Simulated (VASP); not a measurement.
# P (Imma) in VASP: a series of runs

Aim: see how the results for P move with the level of theory and the settings. Levels: PBE, LDA. Tasks: single point.

Everything below comes from runs of VASP 6.6.1. Logs are shortened: lines on timing, memory, paths and dates and some standing lists are left out, and cuts for length are marked.

## Step 1: The cell of the first run

Symmetry: Imma, No. 74, orthorhombic system. The conventional cell has a = 3.205 Å, b = 4.765 Å, c = 3.522 Å, α = 90.00°, β = 90.00°, γ = 90.00°. P (site symmetry mm2) has 6 P at 2.12 to 2.67 Å within 2.8 Å.

## Step 2: Single point, PBE

File INCAR:

```
ALGO = Normal ; EDIFF = 1E-6
ENCUT = 520 ; GGA = PE
ISIF = 2 ; ISMEAR = 0
LASPH = T ; LCHARG = F
LREAL = F ; LWAVE = F
NBANDS = 12 ; NELM = 80
PREC = Accurate ; SIGMA = 0.05
```

File KPOINTS:

```
k-points
0
Gamma
  12 12 12
```

File POSCAR:

```
P
1.0
    3.2046274734      0.0000000000      0.0000000000
    1.6023137367     -2.3825359511      1.7609187345
    1.6023137367     -2.3825359511     -1.7609187345
P
2
Direct
    0.7500000000      0.3033091100      0.1966908900
    0.2500000000      0.6966908900      0.8033091100
```

Potentials or basis: VASP PAW PBE potentials, release 64 (P).

Started as:

```sh
> cat potpaw_PBE.64/P/POTCAR > POTCAR
> mpirun -np 1 vasp_std > vasp.out
```

OUTCAR:

```text
EDIFF = 1E-6
   ENCUT = 520
   GGA = PE
   ISIF = 2
   ISMEAR = 0
   LASPH = T
   LREAL = F
   NELM = 80
   PREC = Accurate

 ion  position               nearest neighbor table
   1  0.750  0.303  0.197-   2 2.12   2 2.12   2 2.41   2 2.41   2 2.67   2 2.67
   2  0.250  0.697  0.803-   1 2.12   1 2.12   1 2.41   1 2.41   1 2.67   1 2.67

  LATTYP: Found a body centered orthorhombic cell.
 ALAT       =     3.2046274734
 B/A-ratio  =     1.0989849829
 C/A-ratio  =     1.4869347348

  Lattice vectors:

 A1 = (  -1.6023137367,   2.3825359511,  -1.7609187345)
 A2 = (   1.6023137367,   2.3825359511,   1.7609187345)
 A3 = (   1.6023137367,  -2.3825359511,  -1.7609187345)

Analysis of symmetry for initial positions (statically):
=====================================================================
 Subroutine PRICEL returns:
 Original cell was already a primitive cell.

 Routine SETGRP: Setting up the symmetry group for a
 body centered orthorhombic supercell.

 Subroutine GETGRP returns: Found  8 space group operations
 (whereof  4 operations were pure point group operations)
 out of a pool of  8 trial point group operations.

The static configuration has the point symmetry C_2h.
 The point group associated with its full space group is D_2h.

Analysis of symmetry for dynamics (positions and initial velocities):
=====================================================================
 Subroutine PRICEL returns:
 Original cell was already a primitive cell.

 Routine SETGRP: Setting up the symmetry group for a
 body centered orthorhombic supercell.

 Subroutine GETGRP returns: Found  8 space group operations
 (whereof  4 operations were pure point group operations)
 out of a pool of  8 trial point group operations.

The dynamic configuration has the point symmetry C_2h.
 The point group associated with its full space group is D_2h.

 Subroutine INISYM returns: Found  8 space group operations
 (whereof  4 operations are pure point group operations),
 and found     1 'primitive' translations

----------------------------------------------------------------------------------------

                                     Primitive cell

  volume of cell :      26.8897

  direct lattice vectors                    reciprocal lattice vectors
     3.204627473  0.000000000  0.000000000     0.312048751  0.209860422  0.000000000
     1.602313737 -2.382535951  1.760918734     0.000000000 -0.209860422  0.283942689
     1.602313737 -2.382535951 -1.760918734     0.000000000 -0.209860422 -0.283942689

  length of vectors
     3.204627473  3.368192640  3.368192640     0.376052948  0.353079095  0.353079095

  position of ions in fractional coordinates (direct lattice)
     0.750000000  0.303309110  0.196690890
     0.250000000  0.696690890  0.803309110

  ion indices of the primitive-cell ions
   primitive index   ion index
                 1           1
                 2           2

----------------------------------------------------------------------------------------

 KPOINTS: k-points

Automatic generation of k-mesh.
 Grid dimensions read from file:
 generate k-points for:   12   12   12

 Generating k-lattice:

  Cartesian coordinates                     Fractional coordinates (reciprocal lattice)
     0.026004063  0.017488368  0.000000000     0.083333333  0.000000000  0.000000000
     0.000000000 -0.017488368  0.023661891     0.000000000  0.083333333 -0.000000000
     0.000000000 -0.017488368 -0.023661891     0.000000000 -0.000000000  0.083333333

  Length of vectors
     0.031337746  0.029423258  0.029423258

  Shift w.r.t. Gamma in fractional coordinates (k-lattice)
     0.000000000  0.000000000  0.000000000

 Subroutine IBZKPT returns following result:
 ===========================================

 Found    280 irreducible k-points:

 Following reciprocal coordinates:
            Coordinates               Weight
  0.000000  0.000000  0.000000      1.000000
  0.083333  0.000000  0.000000      4.000000
  0.166667  0.000000  0.000000      4.000000
  0.250000  0.000000  0.000000      4.000000
  0.333333  0.000000  0.000000      4.000000
  0.416667  0.000000  0.000000      4.000000
[... 16 lines left out ...]
  0.250000  0.166667  0.000000      8.000000
  0.333333  0.166667  0.000000      8.000000
 [... further k-points ...]
   k-points           NKPTS =    280   k-points in BZ     NKDIM =    280   number of bands    NBANDS=     12
   number of dos      NEDOS =    301   number of ions     NIONS =      2
   total plane-waves  NPLWV =  18816
   dimension x,y,z NGX =    24 NGY =   28 NGZ =   28
   dimension x,y,z NGXF=    48 NGYF=   56 NGZF=   56
   ions per type =               2
   NGX,Y,Z   is equivalent  to a cutoff of  12.45, 13.82, 13.82 a.u.
   NGXF,Y,Z  is equivalent  to a cutoff of  24.90, 27.64, 27.64 a.u.
 SYSTEM =  unknown system
   PREC   = accura    normal or accurate (medium, high low for compatibility)
   ISTART =      0    job   : 0-new  1-cont  2-samecut
   ICHARG =      2    charge: 1-file 2-atom 10-const
   ISPIN  =      1    spin polarized calculation?
   LNONCOLLINEAR =      F non collinear calculations
   LSORBIT =      F    spin-orbit coupling
   LASPH  =      T    aspherical Exc in radial PAW
   ENCUT  =  520.0 eV  38.22 Ry    6.18 a.u.   5.96  6.26  6.26*2*pi/ulx,y,z
   NELM   =     80;   NELMIN=  2; NELMDL= -5     # of ELM steps
   EDIFF  = 0.1E-05   stopping-criterion for ELM
   LREAL  =      F    real-space projection
   EDIFFG = 0.1E-04   stopping-criterion for IOM
   NSW    =      0    number of steps for IOM
   IBRION =     -1    ionic relax: 0-MD 1-quasi-New 2-CG
   NFREE  =      0    steps in history (QN), initial steepest desc. (CG)
   ISIF   =      2    stress and relaxation
   ISYM   =      2    0-nonsym 1-usesym 2-fastsym
   POTIM  = 0.5000    time-step for ionic-motion
   TEBEG  =    0.0;   TEEND  =   0.0 temperature during run
   PSTRESS=    0.0 pullay stress
   NELECT =      10.0000    total number of electrons
   NUPDOWN=      -1.0000    fix difference up-down
   EMIN   =  10.00;   EMAX   =-10.00  energy-range for DOS
   EFERMI =   0.00;   METHOD = LEGACY
   ISMEAR =     0;   SIGMA  =   0.05  broadening in eV -4-tet -1-fermi 0-gaus
   EFERMI_NEDOS =   21; number of points for ismear=-14 and -15
   IALGO  =     38    algorithm
   IMIX   =      4    mixing-type and parameters
     AMIX     =   0.40;   BMIX     =  1.00
     AMIX_MAG =   1.60;   BMIX_MAG =  1.00
  volume/ion in A,a.u.               =      13.44        90.73
  Fermi-wavevector in a.u.,A,eV,Ry     =   1.177279  2.224735 18.857482  1.385986
  Thomas-Fermi vector in A             =   2.313628
   LORBIT       =      0    0 simple, 1 ext, 2 COOP (PROOUT), +10 PAW based schemes
   GGA     = PE    functional components
   LHFCALC =     F    Hartree Fock is set to
   AEXX    =    0.0000 exact exchange contribution
   IVDW    =     0    specifies the selected vdW correction
   LEPSILON=     F    determine dielectric tensor
   LRPA    =     F    only Hartree local field effects (RPA)
 non-spin polarized calculation
 Gauss-broadening in eV      SIGMA  =   0.05
  energy-cutoff  :      520.00
  volume of cell :       26.89
 maximum number of plane-waves:       737
   NGX = 11   NGY = 13   NGZ = 13

 number of electron      10.0000000 magnetization

 number of electron       9.9999999 magnetization

 Free energy of the ion-electron system (eV)
  ---------------------------------------------------
  ext. energy  EPLUGINS =         0.00000000
  ---------------------------------------------------
  free energy    TOTEN  =       -10.25833832 eV

  energy without entropy =      -10.25780975  energy(sigma->0) =      -10.25807403

 E-fermi :  11.2883     XC(G=0): -11.5845

 val. band max:       11.2720250621   @ k =  -0.1667   0.0833  -0.0000
 cond. band min:      11.2962752162   @ k =   0.4167   0.5000   0.0000
 fundamental gap:      0.0242501540
 Fermi energy:        11.2882511114

 k-point     1 :       0.0000    0.0000    0.0000
  band No.  band energies     occupation
      1      -6.7655      2.00000
      2       7.8447      2.00000
      3       8.2758      2.00000
      4       8.8727      2.00000
      5       9.6605      2.00000
      6      12.6248      0.00000
      7      13.9107      0.00000
      8      16.0150      0.00000
      9      16.2433      0.00000
     10      17.9379      0.00000
     11      18.0908      0.00000
     12      18.7551      0.00000

 k-point     2 :       0.0833    0.0000    0.0000
  band No.  band energies     occupation
      1      -6.6318      2.00000
      2       7.2808      2.00000
      3       7.7719      2.00000
      4       8.5069      2.00000
      5      10.2868      2.00000
      6      12.7751      0.00000
      7      14.5420      0.00000
      8      15.4875      0.00000
      9      15.8325      0.00000
     10      17.0104      0.00000
     11      17.0765      0.00000
     12      19.8048      0.00000

 k-point     3 :       0.1667    0.0000    0.0000
  band No.  band energies     occupation
      1      -6.2317      2.00000
      2       5.3882      2.00000
      3       7.6125      2.00000
      4       8.1538      2.00000
      5      10.8012      2.00000
      6      12.9365      0.00000
      7      14.2974      0.00000
      8      14.5883      0.00000
      9      16.2367      0.00000
     10      16.6085      0.00000
     11      16.7721      0.00000
     12      21.9954      0.00000
[... 286 lines left out ...]
 k-point    23 :       0.2500    0.1667    0.0000
  band No.  band energies     occupation
      1      -5.6029      2.00000
      2       4.3884      2.00000
      3       6.3814      2.00000
      4       7.3774      2.00000
      5       9.3382      2.00000
      6      12.5695      0.00000
      7      14.1353      0.00000
      8      15.8972      0.00000
      9      16.8389      0.00000
     10      18.3976      0.00000
     11      19.4171      0.00000
     12      21.2525      0.00000

 k-point    24 :       0.3333    0.1667    0.0000
  band No.  band energies     occupation
      1      -4.8433      2.00000
      2       2.6175      2.00000
      3       6.2186      2.00000
      4       7.1125      2.00000
      5       8.6210      2.00000
      6      13.0142      0.00000
      7      14.2005      0.00000
      8      14.7246      0.00000
      9      16.6644      0.00000
     10      19.8845      0.00000
     11      21.0994      0.00000
     12      23.5521      0.00000

 [... further k-points ...]

------------------------ aborting loop because EDIFF is reached ----------------------------------------

  FORCE on cell =-STRESS in cart. coord.  units (eV):
  Direction    XX          YY          ZZ          XY          YZ          ZX
  --------------------------------------------------------------------------------------
  -------------------------------------------------------------------------------------
  Total        5.4014481      3.2276956      3.7718445      0.0000000      0.0000000      0.0000000
  in kB      321.8358871    192.3166237    224.7387911      0.0000000      0.0000000      0.0000000
  external PRESSURE =     246.2971006 kB  Pullay stress =       0.0000000 kB

 VOLUME and BASIS-vectors are now :
 -----------------------------------------------------------------------------
  energy-cutoff  :      520.00
  volume of cell :       26.89
      direct lattice vectors                 reciprocal lattice vectors
     3.204627473  0.000000000  0.000000000     0.312048751  0.209860422  0.000000000
     1.602313737 -2.382535951  1.760918734     0.000000000 -0.209860422  0.283942689
     1.602313737 -2.382535951 -1.760918734     0.000000000 -0.209860422 -0.283942689

 POSITION                                       TOTAL-FORCE (eV/Angst)
 -----------------------------------------------------------------------------------
      3.20463     -1.19127      0.18775         0.000000      0.000000     -1.706554
      3.20463     -3.57380     -0.18775         0.000000      0.000000      1.706554
 -----------------------------------------------------------------------------------
    total drift:                                0.000000     -0.000000     -0.000000

  FREE ENERGIE OF THE ION-ELECTRON SYSTEM (eV)
  ---------------------------------------------------
  free  energy   TOTEN  =       -10.2583383201 eV

  energy  without entropy=      -10.2578097468  energy(sigma->0) =      -10.25807403
```

Run time: 37 s. Hardware: 1 thread of Intel Xeon Platinum 8488C (Sapphire Rapids), shared host; peak memory 0.19 GiB.

What came out:

```
Free energy            : -10.2583 eV
Pressure               : 24.6 GPa
Largest force          : 1.707 eV/Å
Band gap on the k mesh : zero (bands 5 and 6 overlap by 1.67 eV)
```

Forces on the atoms (eV/Å):
```
P    0.000  0.000 -1.707
P    0.000  0.000  1.707
```

Stress tensor (GPa, compression positive):
```
32.18  0.00  0.00
 0.00 19.23  0.00
 0.00  0.00 22.47
```

Levels at points of the mesh, in eV from the Fermi level:
| k point | band 1 | band 2 | band 3 | band 4 | band 5 | band 6 | band 7 | band 8 | band 9 | band 10 |
| --- | --- | --- | --- | --- | --- | --- | --- | --- | --- | --- |
| (0.00, 0.00, 0.00) | -18.05 | -3.44 | -3.01 | -2.42 | -1.63 | 1.34 | 2.62 | 4.73 | 4.96 | 6.65 |
| (0.50, 0.00, 0.00) | -13.35 | -13.35 | -3.85 | -3.85 | -0.23 | -0.23 | 0.49 | 0.49 | 10.91 | 10.91 |
| (0.00, 0.50, 0.00) | -15.03 | -12.28 | -3.57 | -2.02 | -1.90 | 0.67 | 1.03 | 2.52 | 9.29 | 10.31 |
| (0.50, 0.50, 0.00) | -13.26 | -11.09 | -6.76 | -6.23 | -5.95 | -0.51 | 8.26 | 8.59 | 9.18 | 11.10 |
| (0.00, 0.50, 0.50) | -13.86 | -9.85 | -7.81 | -6.15 | -5.77 | -0.63 | 8.04 | 9.35 | 10.00 | 10.87 |

Caveat: the stress differs along the axes, from 19 to 32 GPa; forces of over 1 eV/Å act on the atoms, so gaps and moduli don't describe the material at rest.

## Step 3: Single point, PBE

This run uses another cell than the first one, of 15.82 Å³/atom.

File INCAR:

```
ALGO = Normal
EDIFF = 1E-7
ENCUT = 520
GGA = PE
ISIF = 2
ISMEAR = 0
LASPH = True
LCHARG = False
LREAL = False
LWAVE = False
NBANDS = 12
NELM = 80
PREC = Accurate
SIGMA = 0.05
```

KPOINTS is that of step 2.

File POSCAR:

```
P
1.0
    3.3830200862      0.0000000000      0.0000000000
    1.6915100431     -2.5151650373      1.8589441358
    1.6915100431     -2.5151650373     -1.8589441358
P
2
Direct
    0.7500000000      0.3033091100      0.1966908900
    0.2500000000      0.6966908900      0.8033091100
```

Potentials or basis: VASP PAW PBE potentials, release 64 (P).

Started as:

```sh
> cat potpaw_PBE.64/P/POTCAR > POTCAR
> mpirun -np 1 vasp_std > vasp.out
```

Run time: 55 s. Hardware: 1 thread of Intel Xeon Platinum 8488C (Sapphire Rapids), shared host; peak memory 0.2 GiB.

It converged, with:

| Quantity | Value |
| --- | --- |
| Free energy | -10.6255 eV |
| Pressure | 2.4 GPa |
| Largest force | 0.310 eV/Å |
| Band gap on the k mesh | zero (bands 5 and 6 overlap by 1.06 eV) |

Forces on the atoms (eV/Å):
```
P    0.000  0.000 -0.310
P    0.000  0.000  0.310
```

Stress tensor (GPa, compression positive):
```
3.39 0.00 0.00
0.00 1.37 0.00
0.00 0.00 2.52
```

Levels at points of the mesh, in eV from the Fermi level:
| k point | band 3 | band 4 | band 5 | band 6 | band 7 | band 8 |
| --- | --- | --- | --- | --- | --- | --- |
| (0.00, 0.00, 0.00) | -3.10 | -2.89 | -2.23 | 1.42 | 2.36 | 4.13 |
| (0.50, 0.00, 0.00) | -3.43 | -3.43 | -0.09 | -0.09 | 0.20 | 0.20 |
| (0.00, 0.50, 0.00) | -3.28 | -1.80 | -1.62 | 0.37 | 0.76 | 1.84 |
| (0.50, 0.50, 0.00) | -6.50 | -5.48 | -5.18 | 0.35 | 6.83 | 7.13 |
| (0.00, 0.50, 0.50) | -7.91 | -5.30 | -5.14 | 0.11 | 6.57 | 8.44 |

## Step 4: Single point, LDA

This run uses another cell than the first one, of 15.82 Å³/atom.

File INCAR:

```
SYSTEM = P
PREC     = Accurate       ! precision mode
ENCUT    = 520            ! plane-wave cutoff, eV
EDIFF    = 1E-6           ! SCF threshold, eV
ISMEAR   = 0              ! smearing method
SIGMA    = 0.05           ! smearing width, eV
LREAL    = .FALSE.        ! projectors in reciprocal space
LASPH    = .TRUE.         ! aspherical terms in the spheres
NELM     = 60             ! most SCF steps
ALGO     = Normal         ! electronic algorithm
ISIF     = 2              ! what is computed and relaxed
LWAVE    = .FALSE.        ! write WAVECAR
LCHARG   = .TRUE.         ! write CHGCAR
LELF     = .TRUE.         ! ELF
LVHAR    = .TRUE.       
NBANDS   = 12             ! bands
```

File KPOINTS:

```
Automatic mesh
0
G
  12 12 12
  0 0 0
```

POSCAR is that of step 3.

Potentials or basis: VASP PAW LDA potentials, release 64 (P).

Started as:

```sh
> cat potpaw_LDA.64/P/POTCAR > POTCAR
> mpirun -np 1 vasp_std > vasp.out
```

Wall time 47 s (1 thread of Intel Xeon Platinum 8488C (Sapphire Rapids), shared host); peak memory 0.19 GiB.

The run converged. Its results:

```
Free energy            : -12.0972 eV
Pressure               : -2.3 GPa
Largest force          : 0.263 eV/Å
Band gap on the k mesh : zero (bands 5 and 6 overlap by 1.07 eV)
```

Forces on the atoms (eV/Å):
```
P    0.000  0.000 -0.263
P    0.000  0.000  0.263
```

Stress tensor (GPa, compression positive):
```
-1.57  0.00  0.00
 0.00 -2.95  0.00
 0.00  0.00 -2.45
```

Levels at points of the mesh, in eV from the Fermi level:
```tsv
k point	band 1	band 2	band 3	band 4	band 5	band 6	band 7	band 8	band 9	band 10
(0.00, 0.00, 0.00)	-16.38	-3.11	-3.08	-2.85	-2.19	1.41	2.33	4.10	5.14	6.40
(0.50, 0.00, 0.00)	-12.28	-12.28	-3.40	-3.40	-0.09	-0.09	0.16	0.16	10.34	10.34
(0.00, 0.50, 0.00)	-13.87	-11.10	-3.24	-1.78	-1.59	0.32	0.76	1.82	9.07	9.31
(0.50, 0.50, 0.00)	-12.38	-10.14	-6.48	-5.45	-5.15	0.29	6.77	7.05	8.64	9.43
(0.00, 0.50, 0.50)	-12.97	-8.46	-7.85	-5.28	-5.11	0.06	6.52	8.36	8.58	9.20
```

## Step 5: The runs side by side

| level | potentials or basis | cell | gap on the mesh (eV) | pressure (GPa) | largest force (eV/Å) |
| --- | --- | --- | --- | --- | --- |
| PBE | VASP PAW PBE potentials, release 64 (P) | a = 3.205, b = 3.368, c = 3.368 Å, angles 63.0, 61.6, 61.6°, 2 atoms | none | 24.6 | 1.71 |
| PBE | VASP PAW PBE potentials, release 64 (P) | a = 3.383, b = 3.556, c = 3.556 Å, angles 63.0, 61.6, 61.6°, 2 atoms | none | 2.4 | 0.31 |
| LDA | VASP PAW LDA potentials, release 64 (P) | a = 3.383, b = 3.556, c = 3.556 Å, angles 63.0, 61.6, 61.6°, 2 atoms | none | -2.3 | 0.26 |

Alike in all rows: task single point; no spin polarisation; k mesh 12 × 12 × 12; cutoff (eV) 520; smearing gaussian 0.05 eV.

Caveats: the stress differs along the axes, from 19 to 32 GPa (at least some runs); forces of over 1 eV/Å act on the atoms, so gaps and moduli don't describe the material at rest (at least some runs).

Total energies depend on the potentials used, so only differences within one code and one set of settings carry meaning.

The gap in the log of VASP goes by the Fermi energy; the results here count the filled bands.